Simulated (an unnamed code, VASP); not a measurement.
## One calculation of CO2, two programs

Contents of INCAR:

```
SYSTEM = CO2
  ALGO = Normal
  EDIFF = 1E-6
  ENCUT = 520
  GGA = PE
  ISIF = 2
  ISMEAR = 0
  LASPH = .True.
  LCHARG = .True.
  LELF = .True.
  LREAL = .False.
  LVHAR = .True.
  LWAVE = .False.
  NBANDS = 44
  NELM = 100
  PREC = Accurate
  SIGMA = 0.05
```

Contents of KPOINTS:

```
k-points
0
Gamma
  4 4 4
  0 0 0
```

The input POSCAR:

```
CO2
1.0
    6.4081454338      0.0000000000      0.0000000000
    0.0000000000      6.4081454338      0.0000000000
    0.0000000000      0.0000000000      6.1063217839
C O
4 8
Direct
    0.0000000000      0.0000000000      0.0000000000
    0.5000000000      0.0000000000      0.5000000000
    0.5000000000      0.5000000000      0.0000000000
    0.0000000000      0.5000000000      0.5000000000
    0.1114834447      0.1114834447      0.1114834447
    0.3885165553      0.8885165553      0.6114834447
    0.6114834447      0.3885165553      0.8885165553
    0.8885165553      0.6114834447      0.3885165553
    0.8885165553      0.8885165553      0.8885165553
    0.6114834447      0.1114834447      0.3885165553
    0.3885165553      0.6114834447      0.1114834447
    0.1114834447      0.3885165553      0.6114834447
```

Input for the unnamed code:

```yaml
crystal:
  lattice:
    - [6.4081454338, 0.0, 0.0]
    - [0.0, 6.4081454338, 0.0]
    - [0.0, 0.0, 6.1063217839]
  atoms:
    - { symbol: C, position: [0.0, 0.0, 0.0] }
    - { symbol: C, position: [0.5, 0.0, 0.5] }
    - { symbol: C, position: [0.5, 0.5, 0.0] }
    - { symbol: C, position: [0.0, 0.5, 0.5] }
    - { symbol: O, position: [0.1114834447, 0.1114834447, 0.1114834447] }
    - { symbol: O, position: [0.3885165553, 0.8885165553, 0.6114834447] }
    - { symbol: O, position: [0.6114834447, 0.3885165553, 0.8885165553] }
    - { symbol: O, position: [0.8885165553, 0.6114834447, 0.3885165553] }
    - { symbol: O, position: [0.8885165553, 0.8885165553, 0.8885165553] }
    - { symbol: O, position: [0.6114834447, 0.1114834447, 0.3885165553] }
    - { symbol: O, position: [0.3885165553, 0.6114834447, 0.1114834447] }
    - { symbol: O, position: [0.1114834447, 0.3885165553, 0.6114834447] }
basis:
  ecutwfc: 520.0
kpoints:
  mp_grid: { grid: [4, 4, 4] }
hamiltonian:
  xc: pbe
scf:
  occupations: { method: gaussian, width: 0.05 }
output:
  forces: true
  stress: true
  eigenvalues: true
```

Alike in both runs: task single point; functional PBE; k mesh 4 × 4 × 4; occupations gaussian, width 0.05 eV; no spin polarisation.

|  | VASP | unnamed code |
| --- | --- | --- |
| version | VASP 6.6.1 | unnamed code |
| potentials or method | VASP PAW PBE potentials, release 64 (C, O) | scalar-relativistic, plane waves, PAW |
| plane-wave cutoff (eV) | 520 | 520 |
| valence electrons in the cell | 64 | 64 |

The unnamed code gave:

| Property | Result |
| --- | --- |
| gap on the k mesh at the Fermi level (eV) | 6.23 |
| least direct gap on the mesh (eV) | 6.23 |
| pressure (GPa) | -8.8 |
| traceless stress, the component that is largest in VASP (GPa) | 0.61 |
| rms of the force components (eV/Å) | 1.968 |

Problem. What did VASP give for the same quantities?

Solution. gap on the k mesh at the Fermi level (eV): 6.21; least direct gap on the mesh (eV): 6.21; pressure (GPa): -8.0; traceless stress, the component that is largest in VASP (GPa): 0.55; rms of the force components (eV/Å): 1.753.

Atom by atom the forces differ by 0.215 eV/Å (rms over components).

Noted on VASP's run: the standard files for N, O and F lose accuracy on very short bonds.

Run times:

- unnamed code: 5 s of wall time on 2 threads of an Intel Xeon 6975P-C (Granite Rapids), started by `dft run input.yaml --threads 2 --pin off --max-ram 4096MiB --backend cpu --events-out ev --progress --plain --runs-dir out`.

Each run was timed once on a host shared with other jobs, which can slow it. A time includes anything else that the run computed. The unnamed code was a development build.
